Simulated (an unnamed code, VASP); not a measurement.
## Ir4W in VASP and in the unnamed code

Contents of INCAR:

```
PREC = Accurate
ENCUT = 500
EDIFF = 1E-6
ISMEAR = 0
SIGMA = 0.1
LREAL = F
LASPH = T
NELM = 120
ALGO = Normal
ISIF = 2
LWAVE = F
LCHARG = F
NBANDS = 33
GGA_COMPAT = F
```

The input KPOINTS:

```
Automatic mesh
0
Gamma
  10 10 10
```

File POSCAR:

```
Ir4W
1.0
    0.0000000000      4.4334472202      4.4734070418
    2.3234957391      0.0000000000      4.4734070418
    2.3234957391      4.4334472202      0.0000000000
Ir W
4 1
Direct
    0.2580027213      0.2580027213      0.7419972787
    0.6509326452      0.2619682840      0.7380317160
    0.2619682840      0.6509326452      0.3490673548
    0.9533714607      0.9533714607      0.0466285393
    0.6455548489      0.6455548489      0.3544451511
```

Input for the unnamed code:

```yaml
crystal:
  lattice:
    - [0.0, 4.4334472202, 4.4734070418]
    - [2.3234957391, 0.0, 4.4734070418]
    - [2.3234957391, 4.4334472202, 0.0]
  atoms:
    - { symbol: Ir, position: [0.2580027213, 0.2580027213, 0.7419972787] }
    - { symbol: Ir, position: [0.6509326452, 0.261968284, 0.738031716] }
    - { symbol: Ir, position: [0.261968284, 0.6509326452, 0.3490673548] }
    - { symbol: Ir, position: [0.9533714607, 0.9533714607, 0.0466285393] }
    - { symbol: W, position: [0.6455548489, 0.6455548489, 0.3544451511] }
kpoints:
  mp_grid: { grid: [10, 10, 10] }
hamiltonian:
  xc: lda
scf:
  occupations: { method: gaussian, width: 0.1 }
output:
  forces: true
  eigenvalues: true
  stress: true
```

Alike in both runs: task single point; functional LDA; k mesh 10 × 10 × 10; occupations gaussian, width 0.1 eV; no spin polarisation.

|  | VASP | unnamed code |
| --- | --- | --- |
| version | VASP 6.6.1 | unnamed code |
| potentials or method | VASP PAW LDA potentials, release 64 (Ir, W_sv) | scalar-relativistic, plane waves, PAW |
| plane-wave cutoff (eV) | 500 | 420 |
| valence electrons in the cell | 50 | 82 |

```tsv
	VASP	unnamed code	unnamed code less VASP
gap on the k mesh at the Fermi level (eV)	none	none	-
pressure (GPa)	-10.6	-12.0	-1.43
traceless stress, the component that is largest in VASP (GPa)	-1.15	-1.19	-0.037
rms of the force components (eV/Å)	0.095	0.136	+0.0406
```

LDA's correlation is that of Perdew and Zunger in VASP and of Perdew and Wang (1992) in the unnamed code. Atom by atom the forces differ by 0.051 eV/Å (rms over components). A gap of «none» marks a metal or a gap that the smearing closes. VASP's potentials hold 50 valence electrons a cell and the unnamed code's 82, so a difference there can come from the potentials and not from the codes.

Neither program's run includes spin-orbit coupling.

Run times:

|  | VASP | unnamed code |
| --- | --- | --- |
| wall time | not given | 20 s |
| run on | 1 core | 4 threads |
| processor | virtual AMD Turin | Arm Neoverse V1 |
| launch command | `mpirun -np 1 vasp_std > vasp.out` | `dft run input.yaml --threads 4 --pin off --max-ram 8192MiB --backend cpu --events-out ev --progress --plain --runs-dir out` |

Each run was timed once on a host shared with other jobs, which can slow it. A run may also have computed things that aren't shown. The unnamed code was a development build.
